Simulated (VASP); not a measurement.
# TiSi2 (Fddd) in VASP: a series of runs, part 2 of 2

VASP 6.6.1. The steps go on from the part before.

### Step 3. Relaxation of shape and atoms at fixed volume, PBE (13.33 Å³/atom)

Contents of INCAR:

```
ALGO = Normal ; EDIFF = 1E-6
EDIFFG = -0.01 ; ENCUT = 600
GGA = PE ; IBRION = 2
ISIF = 4 ; ISMEAR = 0
LASPH = True ; LCHARG = False
LREAL = False ; LWAVE = False
NELM = 100 ; NSW = 50
PREC = Accurate ; SIGMA = 0.1
```

Contents of KPOINTS:

```
k-points
0
Gamma
  10 10 10
```

Contents of POSCAR:

```
TiSi2
1.0
    0.0000000000      4.0431405447      4.2021491455
    2.3536712704      0.0000000000      4.2021491455
    2.3536712704      4.0431405447      0.0000000000
Ti Si
2 4
Direct
    0.7500000000      0.7500000000      0.7500000000
    0.5000000000      0.5000000000      0.5000000000
    0.0866725017      0.4133274983      0.0866725017
    0.4133274983      0.0866725017      0.4133274983
    0.1633274983      0.8366725017      0.1633274983
    0.8366725017      0.1633274983      0.8366725017
```

Potentials or basis: VASP PAW PBE potentials, release 64 (Ti_sv, Si).

Started as:

```sh
$ cat potpaw_PBE.64/Ti_sv/POTCAR potpaw_PBE.64/Si/POTCAR > POTCAR
$ mpirun -np 1 vasp_std > vasp.out
```

Run time: 5.8 min. Hardware: 1 thread of Intel Xeon 6975P-C (Granite Rapids), shared host; peak memory 0.52 GiB.

It converged, with:

- Free energy: -40.5616 eV
- Energy gained by relaxing: 0.2 meV/atom
- Ionic steps: 3
- Pressure after relaxing: 9.8 GPa
- Largest force after relaxing: 0.008 eV/Å
- Band gap on the k mesh: zero (bands 20 and 21 overlap by 1.95 eV)

Forces on the atoms (eV/Å):
```
Ti   0.000  0.000  0.000
Ti   0.000  0.000  0.000
Si   0.000 -0.008  0.000
Si   0.000  0.008  0.000
Si   0.000  0.008  0.000
Si   0.000 -0.008  0.000
```

Step by step:
```tsv
step	energy change (eV)	largest force (eV/Å)	pressure (GPa)	volume (Å³)
1	0.0000	0.0156	9.95	79.98
2	-0.0006	0.0035	9.76	79.98
3	-0.0009	0.0082	9.82	79.98
```

Final structure:
```xyz
6
Lattice="0.0000 4.0352 4.2114 2.3531 0.0000 4.2114 2.3531 4.0352 0.0000" Properties=species:S:1:pos:R:3 pbc="T T T"
Ti    3.5297    6.0527    6.3172
Ti    2.3531    4.0352    4.2114
Si    1.1766    0.6990    2.1057
Si    1.1766    3.3362    2.1057
Si    2.3531    1.3186    4.2114
Si    2.3531    6.7518    4.2114
```

Levels at points of the mesh, in eV from the Fermi level:
| k point | band 16 | band 17 | band 18 | band 19 | band 20 | band 21 | band 22 | band 23 | band 24 |
| --- | --- | --- | --- | --- | --- | --- | --- | --- | --- |
| (0.00, 0.00, 0.00) | -2.60 | -2.38 | -2.04 | -1.78 | -1.37 | -0.97 | 2.18 | 3.31 | 3.56 |
| (0.50, 0.00, 0.00) | -2.52 | -2.03 | -1.10 | -0.05 | 0.15 | 1.08 | 1.46 | 1.79 | 2.39 |
| (0.50, 0.50, 0.00) | -3.06 | -1.56 | -1.56 | -1.04 | -1.04 | 0.75 | 0.75 | 3.42 | 3.42 |
| (0.50, 0.00, 0.50) | -2.45 | -2.42 | -2.42 | -0.88 | -0.88 | 1.37 | 1.37 | 3.54 | 3.54 |
| (0.00, 0.50, 0.50) | -1.30 | -1.18 | -1.18 | -0.65 | -0.65 | 0.88 | 0.88 | 2.45 | 2.45 |

### Step 4. Single point, PBE

Contents of INCAR:

```
SYSTEM = TiSi2
PREC     = Accurate       ! precision mode
ENCUT    = 520            ! plane-wave cutoff, eV
EDIFF    = 1E-7           ! SCF threshold, eV
ISMEAR   = 0              ! smearing method
SIGMA    = 0.1            ! smearing width, eV
LREAL    = .False.        ! projectors in reciprocal space
LASPH    = .True.         ! aspherical terms in the spheres
NELM     = 100            ! most SCF steps
ALGO     = Normal         ! electronic algorithm
ISIF     = 2              ! what is computed and relaxed
LWAVE    = .False.        ! write WAVECAR
LCHARG   = .False.        ! write CHGCAR
GGA      = PE             ! functional
NBANDS   = 29             ! bands
```

Contents of KPOINTS:

```
regular mesh
0
Gamma
  10 10 10
  0 0 0
```

Contents of POSCAR:

```
TiSi2
1.0
    0.0000000000      4.1351811257      4.2795976051
    2.4038689113      0.0000000000      4.2795976051
    2.4038689113      4.1351811257      0.0000000000
Ti Si
2 4
Direct
    0.7500000000      0.7500000000      0.7500000000
    0.5000000000      0.5000000000      0.5000000000
    0.0868244589      0.4131755411      0.0868244589
    0.4131755411      0.0868244589      0.4131755411
    0.1631755411      0.8368244589      0.1631755411
    0.8368244589      0.1631755411      0.8368244589
```

Started as:

```sh
$ cat potpaw_PBE.64/Ti_sv/POTCAR potpaw_PBE.64/Si/POTCAR > POTCAR
$ mpirun -np 1 vasp_std > vasp.out
```

Run time: 5.3 min. Hardware: 1 thread of Intel Xeon Platinum 8488C (Sapphire Rapids), shared host; peak memory 0.49 GiB.

The run converged. Its results:

```yaml
Free_energy: -40.7097 eV
Pressure: 0.0 GPa
Band_gap_on_the_k_mesh: zero (bands 20 and 21 overlap by 1.82 eV)
```

Levels at points of the mesh, in eV from the Fermi level:
```tsv
k point	band 17	band 18	band 19	band 20	band 21	band 22	band 23	band 24
(0.00, 0.00, 0.00)	-2.24	-2.06	-1.77	-1.36	-0.90	2.03	3.06	3.25
(0.50, 0.00, 0.00)	-1.91	-1.04	-0.01	0.15	0.98	1.36	1.67	2.21
(0.50, 0.50, 0.00)	-1.56	-1.56	-0.96	-0.96	0.76	0.76	3.17	3.17
(0.50, 0.00, 0.50)	-2.33	-2.33	-0.85	-0.85	1.26	1.26	3.22	3.22
(0.00, 0.50, 0.50)	-1.14	-1.14	-0.64	-0.64	0.86	0.86	2.25	2.25
```

### Step 5. Relaxation of cell and atoms, PBE

Contents of INCAR:

```
PREC = Accurate ; ENCUT = 600
EDIFF = 1E-6 ; ISMEAR = 0
SIGMA = 0.1 ; LREAL = F
LASPH = T ; NELM = 60
ALGO = Fast ; ISIF = 3
LWAVE = F ; LCHARG = F
GGA = PE ; IBRION = 2
NSW = 80 ; EDIFFG = -0.015
```

Contents of KPOINTS:

```
regular mesh
0
Gamma
  8 6 6
```

Contents of POSCAR:

```
TiSi2
1.0
    4.8077378221      0.0000000000      0.0000000000
    0.0000000000     -4.1351811267      4.2795976056
    0.0000000000     -4.1351811267     -4.2795976056
Ti Si
4 8
Direct
    0.2500000000      0.5000000000      0.0000000000
    0.7500000000      1.0000000000      0.5000000000
    0.0000000000      0.5000000000      0.5000000000
    0.5000000000      0.0000000000      0.0000000000
    0.7500000000      0.6631755411      0.1631755411
    0.2500000000      0.1631755411      0.6631755411
    0.7500000000      0.3368244589      0.8368244589
    0.2500000000      0.8368244589      0.3368244589
    0.0000000000      0.8368244589      0.8368244589
    0.5000000000      0.3368244589      0.3368244589
    0.0000000000      0.1631755411      0.1631755411
    0.5000000000      0.6631755411      0.6631755411
```

Started as:

```sh
$ cat potpaw_PBE.64/Ti_sv/POTCAR potpaw_PBE.64/Si/POTCAR > POTCAR
$ mpirun -np 1 vasp_std > vasp.out
```

Wall time 51 min (1 thread of Oxide Virtual Turin-like, shared host); peak memory 0.59 GiB.

The run converged. Its results:

* Free energy: -81.4191 eV
* Pressure after relaxing: -0.1 GPa
* Largest force after relaxing: 0.004 eV/Å
* Band gap on the k mesh: zero (bands 40 and 41 overlap by 1.26 eV)

Forces on the atoms (eV/Å):
```
Ti   0.000  0.000  0.000
Ti   0.000  0.000  0.000
Ti   0.000  0.000  0.000
Ti   0.000  0.000  0.000
Si   0.000 -0.004  0.000
Si   0.000 -0.004  0.000
Si   0.000  0.004  0.000
Si   0.000  0.004  0.000
Si   0.000  0.004  0.000
Si   0.000  0.004  0.000
Si   0.000 -0.004  0.000
Si   0.000 -0.004  0.000
```

Stress tensor (GPa, compression positive):
```
-0.13  0.00  0.00
 0.00 -0.07  0.00
 0.00  0.00  0.04
```

Final structure:
```cif
data_structure
_symmetry_space_group_name_H-M 'P 1'
_symmetry_Int_Tables_number 1
_cell_length_a 4.8077
_cell_length_b 5.9510
_cell_length_c 5.9510
_cell_angle_alpha 91.966
_cell_angle_beta 90.000
_cell_angle_gamma 90.000
_cell_volume 170.16
loop_
_atom_site_label
_atom_site_type_symbol
_atom_site_fract_x
_atom_site_fract_y
_atom_site_fract_z
_atom_site_occupancy
Ti1 Ti 0.25000 0.50000 0.00000 1
Ti2 Ti 0.75000 0.00000 0.50000 1
Ti3 Ti 0.00000 0.50000 0.50000 1
Ti4 Ti 0.50000 0.00000 0.00000 1
Si1 Si 0.75000 0.66318 0.16318 1
Si2 Si 0.25000 0.16318 0.66318 1
Si3 Si 0.75000 0.33682 0.83682 1
Si4 Si 0.25000 0.83682 0.33682 1
Si5 Si 0.00000 0.83682 0.83682 1
Si6 Si 0.50000 0.33682 0.33682 1
Si7 Si 0.00000 0.16318 0.16318 1
Si8 Si 0.50000 0.66318 0.66318 1
```

Levels at points of the mesh, in eV from the Fermi level:
| k point | band 36 | band 37 | band 38 | band 39 | band 40 | band 41 | band 42 | band 43 | band 44 | band 45 |
| --- | --- | --- | --- | --- | --- | --- | --- | --- | --- | --- |
| (0.00, 0.00, 0.00) | -1.22 | -1.14 | -1.14 | -0.90 | -0.64 | -0.64 | 0.89 | 0.90 | 2.14 | 2.27 |
| (0.50, 0.00, 0.00) | -0.05 | 0.13 | 0.13 | 0.47 | 0.47 | 0.59 | 0.59 | 1.21 | 1.26 | 1.40 |
| (0.00, 0.50, 0.00) | -1.55 | -1.17 | -1.17 | -0.70 | -0.70 | -0.31 | -0.31 | 0.99 | 0.99 | 2.37 |
| (0.50, 0.50, 0.00) | -1.04 | -0.01 | -0.01 | 0.15 | 0.15 | 0.98 | 0.98 | 1.36 | 1.36 | 1.67 |
| (0.00, 0.50, 0.50) | -1.56 | -0.95 | -0.95 | -0.85 | -0.85 | 0.76 | 0.76 | 1.26 | 1.27 | 3.50 |
| (0.50, 0.50, 0.50) | -1.69 | -1.38 | -1.38 | -1.38 | -1.38 | 1.38 | 1.38 | 1.39 | 1.41 | 2.08 |

Caveat: the relaxation stopped at its first step, so nothing moved.

### Step 6. Overview

| task | cell | k mesh | cutoff (eV) | gap on the mesh (eV) | pressure (GPa) |
| --- | --- | --- | --- | --- | --- |
| single point | a = 4.808, b = 5.951, c = 5.951 Å, angles 92.0, 90.0, 90.0°, 12 atoms, atomic positions A | 8 × 6 × 6 | 520 | none | 0.0 |
| relaxation of shape and atoms at fixed volume | relaxed from a = 5.831, b = 4.816, c = 4.678 Å, angles 75.8, 53.2, 51.0°, 6 atoms, atomic positions B | 10 × 10 × 10 | 600 | none | 9.8 |
| single point | a = 5.951, b = 4.909, c = 4.783 Å, angles 75.8, 53.1, 51.2°, 6 atoms, atomic positions B | 10 × 10 × 10 | 520 | none | 0.0 |
| relaxation of cell and atoms | relaxed from a = 4.808, b = 5.951, c = 5.951 Å, angles 92.0, 90.0, 90.0°, 12 atoms, atomic positions A | 8 × 6 × 6 | 600 | none | -0.1 |

Alike in all rows: level PBE; potentials or basis VASP PAW PBE potentials, release 64 (Ti_sv, Si); no spin polarisation; smearing gaussian 0.1 eV.

Caveats: the relaxation stopped at its first step, so nothing moved (at least some runs).

Total energies depend on the potentials used, so only differences within one code and one set of settings carry meaning.
